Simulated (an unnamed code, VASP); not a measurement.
**B: VASP beside the unnamed code**

```
B
1.0
     1.71450    0.00000    0.00000
    -0.85725    1.48480    0.00000
     0.00000    0.00000    3.78867
B
2
Direct
  0.33333 0.66667 0.00000
  0.66667 0.33333 0.00000
```

Alike in both runs: task relaxation of cell and atoms; functional PBE; k mesh 12 × 12 × 4; occupations gaussian, width 0.1 eV; no spin polarisation.

```csv
,VASP,unnamed code
version,VASP 6.6.1,unnamed code
potentials or method,"VASP PAW PBE potentials, release 64 (B_h), cutoff 1230 eV","scalar-relativistic, plane waves, PAW"
valence electrons in the cell,6,6
```

The unnamed code gave:

```
gap on the k mesh at the Fermi level, each at its own relaxed structure (eV)  : none
relaxed volume (Å³/atom)                                                      : 7.52
relaxed length of the cell vector where the two differ most in proportion (Å) : 3.025
```

Question: Which values does VASP return?

Answer: gap on the k mesh at the Fermi level, each at its own relaxed structure (eV): none; relaxed volume (Å³/atom): 7.34; relaxed length of the cell vector where the two differ most in proportion (Å): 2.993.

A gap of «none» marks a metal or a gap that the smearing closes.

The k mesh is coarse, so the values compare programs but aren't converged. Noted on VASP's run: the volume moved by over 15 %.

Cost of the runs:

- unnamed code: 20 s of wall time on 1 thread of an Arm Neoverse V1, started by `dft run input.yaml --threads 1 --pin off --max-ram 2560MiB --backend cpu --events-out ev --progress --plain --runs-dir out`.

Each time is that of a single run on a shared host, so it is rough. The unnamed code's time covers its whole relaxation, of 33 steps. The unnamed code was a development build.
